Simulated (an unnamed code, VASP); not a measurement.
## Two plane-wave programs on Ag

```
Ag
1.0
     0.00000    2.06122    2.06122
     2.06122    0.00000    2.06122
     2.06122    2.06122    0.00000
Ag
1
Direct
  0.00000 0.00000 0.00000
```

Alike in both runs: task single point; functional r2SCAN; k mesh 18 × 18 × 18; occupations gaussian, width 0.05 eV; no spin polarisation.

|  | VASP | unnamed code |
| --- | --- | --- |
| version | VASP 6.6.1 | unnamed code |
| potentials or method | VASP PAW PBE potentials, release 64 (Ag) | scalar-relativistic, plane waves, PAW |
| plane-wave cutoff (eV) | 550 | 500 |
| valence electrons in the cell | 11 | 19 |

```csv
,VASP,unnamed code,unnamed code less VASP
gap on the k mesh at the Fermi level (eV),none,none,-
pressure (GPa),-1.3,-1.4,-0.09
```

VASP's potentials were made for PBE, not for r2SCAN. A gap of «none» marks a metal or a gap that the smearing closes. VASP's potentials hold 11 valence electrons a cell and the unnamed code's 19, so a difference there can come from the potentials and not from the codes.
